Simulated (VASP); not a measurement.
# Zn24O25 (a cell with a defect) in VASP: further runs, part 2 of 2

VASP 6.6.1.

## 4. Single point, PBE, collinear spin (with an interstitial atom, then relaxed in part)

Contents of INCAR:

```
PREC = Accurate ; ENCUT = 520
EDIFF = 1E-6 ; ISMEAR = 0
SIGMA = 0.01 ; LREAL = Auto
LASPH = True ; NELM = 150
ALGO = Normal ; ISIF = 2
LWAVE = False ; LCHARG = False
ISPIN = 2 ; MAGMOM = 0 0 0 0 0 0.1 0 0 0 0.1 0 0.1 0 0 0 0 0 0.1 0 0 0.1 0 0 0.1 0 0 0 0 0 0 0 0 0 0 0 0 0 0 0 0 0 0.1 0 0 0.1 0 0 0.1 0.1
LORBIT = 11 ; GGA = PE
NELECT = 439.0 ; NBANDS = 253
LUSENCCL = False
```

Contents of KPOINTS:

```
Automatic mesh
0
Gamma
  2 2 2
  0.5 0.5 0.5
```

Contents of POSCAR:

```
Zn24O25
1.0
   -3.2793907958      5.6800714764      5.2932332175
   -3.2793907959     -5.6800714763      5.2932332175
    6.5587815918     -0.0000000001      5.2932332175
Zn O
24 25
Direct
    0.3330933690      0.6695461750      0.4909751983
    0.6695461750      0.4909751983      0.3330933690
   -0.0013175547      0.8371298656      0.6583802396
    0.1689476777      0.5225551664      0.8246012705
    0.5225551664      0.8246012705      0.1689476777
    0.1654637358      0.0048111662      0.3225332476
    0.4909751983      0.3330933690      0.6695461750
    0.8371298656      0.6583802396     -0.0013175547
    0.8246012705      0.1689476777      0.5225551664
    0.3225332476      0.1654637358      0.0048111662
    0.6583802396     -0.0013175547      0.8371298656
    0.0048111662      0.3225332476      0.1654637358
    0.3284538388      0.5031393281      0.1630567631
    0.6590251490      0.3344459459     -0.0004891105
   -0.0004891105      0.6590251490      0.3344459459
    0.1630567631      0.3284538388      0.5031393281
    0.4975745864      0.6713145138      0.8301290255
    0.1655411710      0.8495210328      0.0046244970
    0.5031393281      0.1630567631      0.3284538388
    0.8301290255      0.4975745864      0.6713145138
    0.8495210328      0.0046244970      0.1655411710
    0.3344459459     -0.0004891105      0.6590251490
    0.6713145138      0.8301290255      0.4975745864
    0.0046244970      0.1655411710      0.8495210328
    0.4618841801      0.7922177096      0.6192837015
    0.7922177096      0.6192837015      0.4618841801
    0.1305506522      0.9560198117      0.7757994089
    0.2910249381      0.6430130578      0.9608181388
    0.6430130578      0.9608181388      0.2910249381
    0.2960123440      0.1277677440      0.4546390237
    0.6192837015      0.4618841801      0.7922177096
    0.9560198117      0.7757994089      0.1305506522
    0.9608181388      0.2910249381      0.6430130578
    0.4546390237      0.2960123440      0.1277677440
    0.7757994089      0.1305506522      0.9560198117
    0.1277677440      0.4546390237      0.2960123440
    0.4654746236      0.6208812891      0.2906036623
    0.7943806474      0.4512103766      0.1258053592
    0.1258053592      0.7943806474      0.4512103766
    0.2906036623      0.4654746236      0.6208812891
    0.6316206837      0.7861628647      0.9560204414
    0.3258182629      0.9540061384      0.1378252197
    0.6208812891      0.2906036623      0.4654746236
    0.9560204414      0.6316206837      0.7861628647
    0.9540061384      0.1378252197      0.3258182629
    0.4512103766      0.1258053592      0.7943806474
    0.7861628647      0.9560204414      0.6316206837
    0.1378252197      0.3258182629      0.9540061384
    0.0600278672      0.0600278672      0.0600278672
```

Potentials or basis: VASP PAW PBE potentials, release 64 (Zn, O).

Command:

```console
$ cat potpaw_PBE.64/Zn/POTCAR potpaw_PBE.64/O/POTCAR > POTCAR
$ mpirun -np 1 vasp_std > vasp.out
```

OUTCAR:

```text
PREC = Accurate
   ENCUT = 520
   EDIFF = 1E-6
   ISMEAR = 0
   LREAL = Auto
   LASPH = True
   NELM = 150
   ISIF = 2
   ISPIN = 2
   LORBIT = 11
   GGA = PE
   NELECT = 439.0

 ion  position               nearest neighbor table
   1  0.333  0.670  0.491-  37 1.99  39 1.99  40 2.00  25 2.01
   2  0.670  0.491  0.333-  43 1.99  38 1.99  37 2.00  26 2.01
   3  0.999  0.837  0.658-  27 1.95  47 1.99  44 2.00  39 2.01
   4  0.169  0.523  0.825-  48 1.92  44 1.98  40 1.99  28 2.01
   5  0.523  0.825  0.169-  42 1.92  41 1.98  37 1.99  29 2.01
   6  0.165  0.005  0.323-  42 2.02  45 2.02  39 2.03  30 2.04  49 2.45
[... 1287 lines left out ...]
      3.14067     -2.00852      8.02509        -0.026709     -0.010275      0.009204
     -3.30976     -1.71564      8.02509         0.004456      0.028268      0.009204
      1.55703      0.91252      2.60855        -0.005217     -0.002892     -0.002942
[... 41 lines left out ...]
      4.73665     -1.06781      7.50395         0.012717      0.010211     -0.025853
      0.00000      0.00000      0.95322         0.000000      0.000000      0.093299
 -----------------------------------------------------------------------------------
    total drift:                               -0.000002      0.000003      0.036570

  FREE ENERGIE OF THE ION-ELECTRON SYSTEM (eV)
  ---------------------------------------------------
  free  energy   TOTEN  =      -215.0885730947 eV

  energy  without entropy=     -215.0885699409  energy(sigma->0) =     -215.08857152

 total charge

# of ion       s       p       d       tot
------------------------------------------
    1        0.453   0.465   9.895  10.813
    2        0.453   0.465   9.895  10.813
    3        0.458   0.479   9.898  10.835
    4        0.466   0.495   9.900  10.860
    5        0.466   0.495   9.900  10.860
    6        0.438   0.435   9.888  10.761
[... 41 lines left out ...]
   48        1.560   3.428   0.000   4.989
   49        1.587   3.397   0.000   4.984
--------------------------------------------------
tot         49.725  97.162 237.419 384.306

 magnetization (x)

# of ion       s       p       d       tot
------------------------------------------
    1       -0.000  -0.000   0.000   0.000
    2       -0.000  -0.000   0.000   0.000
    3       -0.000   0.000   0.003   0.003
    4       -0.000   0.003   0.008   0.010
    5       -0.000   0.003   0.008   0.010
    6       -0.001  -0.002   0.004   0.001
[... 41 lines left out ...]
   48        0.002   0.069   0.000   0.071
   49        0.004   0.309   0.000   0.313
--------------------------------------------------
tot         -0.009   0.732   0.181   0.903
```

OSZICAR:

```text
N       E                     dE             d eps       ncg     rms          rms(c)
DAV:   1     0.650991793192E+04    0.65099E+04   -0.18984E+05  2024   0.252E+03
DAV:   2     0.138245346515E+04   -0.51275E+04   -0.49366E+04  2024   0.708E+02
[... 12 lines left out ...]
DAV:  15    -0.215088552720E+03   -0.70053E-04   -0.39032E-04  2280   0.102E-01    0.338E-02
DAV:  16    -0.215088565840E+03   -0.13120E-04   -0.11042E-04  2688   0.650E-02    0.269E-02
DAV:  17    -0.215088570203E+03   -0.43629E-05   -0.34151E-05  2824   0.311E-02    0.155E-02
DAV:  18    -0.215088572101E+03   -0.18981E-05   -0.20005E-05  2624   0.160E-02    0.790E-03
DAV:  19    -0.215088573547E+03   -0.14464E-05   -0.63144E-06  2016   0.131E-02    0.475E-03
DAV:  20    -0.215088573095E+03    0.45256E-06   -0.18192E-06  1240   0.148E-02
   1 F= -.21508857E+03 E0= -.21508857E+03  d E =-.315376E-05  mag=     1.0000
```

Run time: 4.1 min. Hardware: 1 × NVIDIA H100 80GB with 1 thread of AMD EPYC 7R13 (Zen 3), shared host; peak memory 1.8 GiB.

Results:

| Property | Result |
| --- | --- |
| Free energy | -215.0886 eV |
| Largest force | 0.093 eV/Å |
| Net moment | 1.00 μB per cell |
| Site moments | Zn +0.00, +0.01, +0.03 (each value once); O +0.00, +0.04, +0.02, +0.07, +0.31 (each value once) μB |
| Valence electrons inside the program's atomic spheres | Zn 10.81, 10.84, 10.86, 10.76, 10.79, 10.85, 10.82 (each value once); O 5.00, 4.99, 4.98 (each value once) |

Forces on the atoms (eV/Å):
```
Zn  -0.001 -0.002  0.001
Zn  -0.002  0.002  0.001
Zn  -0.004  0.001 -0.014
Zn  -0.027 -0.010  0.009
Zn   0.004  0.028  0.009
Zn  -0.005 -0.003 -0.003
Zn   0.002  0.000  0.001
Zn   0.003  0.003 -0.014
Zn   0.022 -0.018  0.009
Zn   0.005 -0.003 -0.003
Zn   0.001 -0.004 -0.014
Zn   0.000  0.006 -0.003
Zn  -0.003 -0.005  0.002
Zn  -0.003 -0.016  0.008
Zn   0.015  0.006  0.008
Zn   0.006  0.000  0.002
Zn  -0.003 -0.002 -0.005
Zn   0.002  0.036 -0.011
Zn  -0.003  0.005  0.002
Zn   0.003 -0.002 -0.005
Zn   0.030 -0.020 -0.011
Zn  -0.013  0.010  0.008
Zn   0.000  0.004 -0.005
Zn  -0.032 -0.016 -0.011
O    0.002  0.003  0.000
O    0.001 -0.003  0.000
O    0.030 -0.018  0.014
O    0.005 -0.003  0.006
O   -0.005 -0.003  0.006
O   -0.003  0.005 -0.011
O   -0.003  0.000  0.000
O   -0.031 -0.017  0.014
O    0.000  0.006  0.006
O   -0.003 -0.005 -0.011
O    0.000  0.035  0.014
O    0.006  0.000 -0.011
O   -0.003  0.000 -0.006
O   -0.009  0.006  0.006
O   -0.001 -0.011  0.006
O    0.002 -0.002 -0.006
O   -0.002  0.007 -0.001
O    0.002 -0.016 -0.026
O    0.001  0.003 -0.006
O   -0.005 -0.005 -0.001
O   -0.015  0.006 -0.026
O    0.010  0.005  0.006
O    0.007 -0.002 -0.001
O    0.013  0.010 -0.026
O    0.000  0.000  0.093
```

Caveat: the cell carries a net charge on a neutralising background, which shifts energy and pressure; the cell differs from its parent crystal (with an interstitial atom, then relaxed in part).
